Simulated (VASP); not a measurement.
# EuAg2Sn2 (P1) in VASP: density of states with PBE

Aim: the density of states of EuAg2Sn2 with PBE.

Everything below comes from runs of VASP 6.6.1. Logs are shortened: lines on timing, memory, paths and dates and some standing lists are left out, and cuts for length are marked.

### Step 1. The cell of the first run

The typed cell holds 5 atoms: a = 4.452 Å, b = 4.705 Å, c = 6.785 Å, α = 71.05°, β = 70.99°, γ = 91.70°.

### Step 2. Density of states, PBE, collinear spin, ferrimagnetic start

POSCAR

```
EuAg2Sn2
1.0
   -0.0678360000      4.4510570000     -0.0207130000
    4.7048780000     -0.0678360000      0.0329760000
    2.2771070000      2.2176230000     -5.9941910000
Eu Sn Ag
1 2 2
Direct
    0.0065460000      0.0252280000      0.9975480000
    0.3970190000      0.3725840000      0.2280050000
    0.6166430000      0.6221770000      0.7571920000
    0.7633810000      0.2561330000      0.4997840000
    0.2510790000      0.7475450000      0.5121340000
```

INCAR.step1

```
ALGO = Normal
EDIFF = 1E-7
ENCUT = 520
GGA = PE
ISIF = 2
ISMEAR = -1
ISPIN = 2
LASPH = T
LCHARG = T
LMAXMIX = 6
LREAL = F
LWAVE = F
MAGMOM = 7.46 -0.01 -0.01 -0.01 -0.01
NBANDS = 46
NELM = 150
PREC = Accurate
SIGMA = 0.0756
```

KPOINTS.step1

```
Automatic mesh
0
Gamma
  4 4 3
  0 0.5 0
```

INCAR.step2

```
ALGO = Normal
EDIFF = 1E-7
ENCUT = 520
GGA = PE
ICHARG = 11
ISIF = 2
ISMEAR = -5
ISPIN = 2
LASPH = T
LCHARG = F
LMAXMIX = 6
LORBIT = 10
LREAL = F
LWAVE = F
MAGMOM = 7.46 -0.01 -0.01 -0.01 -0.01
NEDOS = 1001
NELM = 150
PREC = Accurate
SIGMA = 0.0756
```

KPOINTS.step2

```
k-points
0
Gamma
  6 6 5
```

Potentials or basis: VASP PAW PBE potentials, release 64 (Eu, Sn_d, Ag).

Started as:

```console
> cat potpaw_PBE.64/Eu/POTCAR potpaw_PBE.64/Sn_d/POTCAR potpaw_PBE.64/Ag/POTCAR > POTCAR
> cp INCAR.step1 INCAR
> cp KPOINTS.step1 KPOINTS
> mpirun -np 1 vasp_std > vasp.out
> cp INCAR.step2 INCAR
> cp KPOINTS.step2 KPOINTS
> mpirun -np 1 vasp_std > vasp.out
```

OUTCAR:

```text
EDIFF = 1E-7
   ENCUT = 520
   GGA = PE
   ICHARG = 11
   ISIF = 2
   ISMEAR = -5
   ISPIN = 2
   LASPH = T
   LORBIT = 10
   LREAL = F
   NELM = 150
   PREC = Accurate

 ion  position               nearest neighbor table
   1  0.007  0.025  0.998-   2 3.38   3 3.41   2 3.41   3 3.57   2 3.59   3 3.60   3 3.61
   2  0.397  0.373  0.228-   4 2.74   4 2.78   3 2.83   5 2.86   5 2.95   1 3.38   1 3.41   1 3.59

   3  0.617  0.622  0.757-   5 2.64   5 2.70   4 2.78   2 2.83   4 2.85   1 3.41   1 3.57   1 3.60
                             1 3.61
   4  0.763  0.256  0.500-   2 2.74   2 2.78   3 2.78   3 2.85   5 3.16   5 3.22   5 3.28   5 3.30

   5  0.251  0.748  0.512-   3 2.64   3 2.70   2 2.86   2 2.95   4 3.16   4 3.22   4 3.28   4 3.30

  LATTYP: Found a triclinic cell.
 ALAT       =     9.2483101928
 B/A-ratio  =     0.4813443743
 C/A-ratio  =     1.2976471755
 COS(alpha) =     0.0090924175
 COS(beta)  =     0.6518342584
 COS(gamma) =     0.7203644995

  Lattice vectors:

 A1 = (  -2.2092710000,  -6.6686800000,   6.0149040000)
 A2 = (   0.0678360000,  -4.4510570000,   0.0207130000)
 A3 = (   0.0828280000,  -0.0520250000,  12.0006450000)

Analysis of symmetry for initial positions (statically):
=====================================================================
 Subroutine PRICEL returns:
 Original cell was already a primitive cell.

 Routine SETGRP: Setting up the symmetry group for a
 triclinic supercell.

 Subroutine GETGRP returns: Found  1 space group operations
 (whereof  1 operations were pure point group operations)
 out of a pool of  2 trial point group operations.

The static configuration has the point symmetry C_1 .

Analysis of symmetry for dynamics (positions and initial velocities):
=====================================================================
 Subroutine PRICEL returns:
 Original cell was already a primitive cell.

 Routine SETGRP: Setting up the symmetry group for a
 triclinic supercell.

 Subroutine GETGRP returns: Found  1 space group operations
 (whereof  1 operations were pure point group operations)
 out of a pool of  2 trial point group operations.

The dynamic configuration has the point symmetry C_1 .

Analysis of structural, dynamic, and magnetic symmetry:
=====================================================================
 Subroutine PRICEL returns:
 Original cell was already a primitive cell.

 Routine SETGRP: Setting up the symmetry group for a
 triclinic supercell.

 Subroutine GETGRP returns: Found  1 space group operations
 (whereof  1 operations were pure point group operations)
 out of a pool of  2 trial point group operations.

The overall configuration has the point symmetry C_1 .

 Subroutine INISYM returns: Found  1 space group operations
 (whereof  1 operations are pure point group operations),
 and found     1 'primitive' translations

----------------------------------------------------------------------------------------

                                     Primitive cell

  volume of cell :     125.6207

  direct lattice vectors                    reciprocal lattice vectors
    -0.067836000  4.451057000 -0.020713000     0.002654766  0.225098423  0.084286374
     4.704878000 -0.067836000  0.032976000     0.212023550  0.003612363  0.081881136
     2.277107000  2.217623000 -5.994191000     0.001157237 -0.000757958 -0.166668982

  length of vectors
     4.451622083  4.705482561  6.784791360     0.240375832  0.227313782  0.166674723

  position of ions in fractional coordinates (direct lattice)
     0.006546000  0.025228000  0.997548000
     0.397019000  0.372584000  0.228005000
     0.616643000  0.622177000  0.757192000
     0.763381000  0.256133000  0.499784000
     0.251079000  0.747545000  0.512134000

  ion indices of the primitive-cell ions
   primitive index   ion index
                 1           1
                 2           2
                 3           3
                 4           4
                 5           5

[... 25 lines left out ...]

 Found     92 irreducible k-points:

 Following reciprocal coordinates:
            Coordinates               Weight
  0.000000  0.000000  0.000000      1.000000
  0.166667 -0.000000  0.000000      2.000000
  0.333333 -0.000000 -0.000000      2.000000
  0.500000 -0.000000  0.000000      1.000000
 -0.000000  0.166667 -0.000000      2.000000
  0.166667  0.166667 -0.000000      2.000000
[... 16 lines left out ...]
  0.333333 -0.000000  0.200000      2.000000
  0.500000 -0.000000  0.200000      2.000000
 [... further k-points ...]
   k-points           NKPTS =     92   k-points in BZ     NKDIM =     92   number of bands    NBANDS=     44
   number of dos      NEDOS =   1001   number of ions     NIONS =      5
   total plane-waves  NPLWV =  64800
   dimension x,y,z NGX =    36 NGY =   36 NGZ =   50
   dimension x,y,z NGXF=    72 NGYF=   72 NGZF=  100
   ions per type =               1   2   2
   NGX,Y,Z   is equivalent  to a cutoff of  13.44, 12.72, 12.25 a.u.
   NGXF,Y,Z  is equivalent  to a cutoff of  26.89, 25.44, 24.50 a.u.
 SYSTEM =  unknown system
   PREC   = accura    normal or accurate (medium, high low for compatibility)
   ISTART =      0    job   : 0-new  1-cont  2-samecut
   ICHARG =     11    charge: 1-file 2-atom 10-const
   ISPIN  =      2    spin polarized calculation?
   LNONCOLLINEAR =      F non collinear calculations
   LSORBIT =      F    spin-orbit coupling
   LASPH  =      T    aspherical Exc in radial PAW
   ENCUT  =  520.0 eV  38.22 Ry    6.18 a.u.   8.28  8.75 12.62*2*pi/ulx,y,z
   NELM   =    150;   NELMIN=  2; NELMDL=  0     # of ELM steps
   EDIFF  = 0.1E-06   stopping-criterion for ELM
   LREAL  =      F    real-space projection
   EDIFFG = 0.1E-05   stopping-criterion for IOM
   NSW    =      0    number of steps for IOM
   IBRION =     -1    ionic relax: 0-MD 1-quasi-New 2-CG
   NFREE  =      0    steps in history (QN), initial steepest desc. (CG)
   ISIF   =      2    stress and relaxation
   ISYM   =      2    0-nonsym 1-usesym 2-fastsym
   POTIM  = 0.5000    time-step for ionic-motion
   TEBEG  =    0.0;   TEEND  =   0.0 temperature during run
   PSTRESS=    0.0 pullay stress
   NELECT =      67.0000    total number of electrons
   NUPDOWN=      -1.0000    fix difference up-down
   EMIN   =  10.00;   EMAX   =-10.00  energy-range for DOS
   EFERMI =   0.00;   METHOD = LEGACY
   ISMEAR =    -5;   SIGMA  =   0.08  broadening in eV -4-tet -1-fermi 0-gaus
   EFERMI_NEDOS =   21; number of points for ismear=-14 and -15
   IALGO  =     38    algorithm
   IMIX   =      4    mixing-type and parameters
     AMIX     =   0.40;   BMIX     =  1.00
     AMIX_MAG =   1.60;   BMIX_MAG =  1.00
  volume/ion in A,a.u.               =      25.12       169.55
  Fermi-wavevector in a.u.,A,eV,Ry     =   1.327637  2.508870 23.981899  1.762620
  Thomas-Fermi vector in A             =   2.456934
   LORBIT       =     10    0 simple, 1 ext, 2 COOP (PROOUT), +10 PAW based schemes
   GGA     = PE    functional components
   LHFCALC =     F    Hartree Fock is set to
   AEXX    =    0.0000 exact exchange contribution
   IVDW    =     0    specifies the selected vdW correction
   LEPSILON=     F    determine dielectric tensor
   LRPA    =     F    only Hartree local field effects (RPA)
 spin polarized calculation
 Fermi weights with tetrahedron method with Bloechl corrections
  energy-cutoff  :      520.00
  volume of cell :      125.62
 maximum number of plane-waves:      3399
 NGX is ok and might be reduce to    36

 number of electron      67.0000003 magnetization       6.8529539

 Free energy of the ion-electron system (eV)
  ---------------------------------------------------
  ext. energy  EPLUGINS =         0.00000000
  ---------------------------------------------------
  free energy    TOTEN  =       -26.20389919 eV

  energy without entropy =      -26.20389919  energy(sigma->0) =      -26.20389919

 E-fermi :   6.3340     XC(G=0): -10.4918

 val. band max:        6.5971119709   @ k =   0.5000  -0.0000   0.0000
 cond. band min:       6.1121752933   @ k =  -0.1667   0.1667  -0.0000
 fundamental gap:     -0.4849366776
 Fermi energy:         6.3340338578

 spin component 1

 k-point     1 :       0.0000    0.0000    0.0000
  band No.  band energies     occupation
      1     -35.1352      1.00000
      2     -14.9533      1.00000
      3     -14.8563      1.00000
      4     -14.8454      1.00000
      5     -14.7736      1.00000
      6     -14.7529      1.00000
[... 1117 lines left out ...]
     43       9.8935      0.00000
     44      10.3447      0.00000

 [... further k-points ...]

 spin component 2

 k-point     1 :       0.0000    0.0000    0.0000
  band No.  band energies     occupation
      1     -32.0644      1.00000
      2     -14.9604      1.00000
      3     -14.8534      1.00000
      4     -14.8461      1.00000
      5     -14.7779      1.00000
      6     -14.7552      1.00000
[... 1117 lines left out ...]
     43      10.9509      0.00000
     44      11.1505      0.00000

 [... further k-points ...]
[... 5 lines left out ...]
  --------------------------------------------------------------------------------------
  -------------------------------------------------------------------------------------
  Total       -1.5310043      3.5665406      0.4082924      0.1051372     -0.1515519     -0.3931087
  in kB      -19.5265576     45.4879601      5.2073953      1.3409282     -1.9329057     -5.0137419
  external PRESSURE =      10.3895993 kB  Pullay stress =       0.0000000 kB

 VOLUME and BASIS-vectors are now :
 -----------------------------------------------------------------------------
  energy-cutoff  :      520.00
  volume of cell :      125.62
      direct lattice vectors                 reciprocal lattice vectors
    -0.067836000  4.451057000 -0.020713000     0.002654766  0.225098423  0.084286374
     4.704878000 -0.067836000  0.032976000     0.212023550  0.003612363  0.081881136
     2.277107000  2.217623000 -5.994191000     0.001157237 -0.000757958 -0.166668982

 POSITION                                       TOTAL-FORCE (eV/Angst)
 -----------------------------------------------------------------------------------
      2.38977      2.23961     -5.97880        -0.371278     -0.063350      0.015629
      2.24522      2.24751     -1.36264         0.339075      0.076787     -0.030828
      4.60964      4.38167     -4.53101         0.241755      0.318783     -0.612167
      2.29135      4.48881     -3.00317        -0.105679     -0.076544     -0.088618
      4.66626      2.20258     -3.05038        -0.103873     -0.255676      0.715983
 -----------------------------------------------------------------------------------
    total drift:                               -0.010193      0.003627      0.005401

  FREE ENERGIE OF THE ION-ELECTRON SYSTEM (eV)
  ---------------------------------------------------
  free  energy   TOTEN  =       -26.2038991887 eV

  energy  without entropy=      -26.2038991887  energy(sigma->0) =      -26.20389919

 total charge

# of ion       s       p       d       f       tot
--------------------------------------------------
    1        2.027   5.736   0.297   6.682  14.742
    2        1.152   1.202   9.976   0.000  12.331
    3        1.147   1.241   9.990   0.000  12.377
    4        0.426   0.329   9.127   0.000   9.882
    5        0.432   0.336   9.130   0.000   9.897
--------------------------------------------------
tot          5.184   8.844  38.519   6.682  59.229

 magnetization (x)

# of ion       s       p       d       f       tot
--------------------------------------------------
    1       -0.014  -0.115   0.066   6.666   6.604
    2       -0.006  -0.015   0.002   0.000  -0.019
    3       -0.006  -0.017   0.001   0.000  -0.021
    4       -0.005  -0.004  -0.003   0.000  -0.012
    5       -0.005  -0.004  -0.003   0.000  -0.012
--------------------------------------------------
tot         -0.036  -0.154   0.063   6.666   6.539
```

Run time: 21 min. Hardware: 1 thread of AMD EPYC 7R13 (Zen 3), shared host; peak memory 0.84 GiB.

Results:

| Quantity | Value |
| --- | --- |
| Net moment | 6.85 μB per cell |
| Site moments | Eu +6.60; Sn -0.02; Ag -0.01 μB |
| Valence electrons inside the program's atomic spheres | Eu 14.74; Sn 12.33, 12.38; Ag 9.88, 9.90 |

Caveat: the k points lie up to 0.38 Å⁻¹ apart; spin-orbit coupling is left out, which moves the levels of the heavy elements; without U or exact exchange the f levels are misplaced, which can close gaps and shift moments and volumes; tetrahedron occupations give inexact forces and stress in metals.
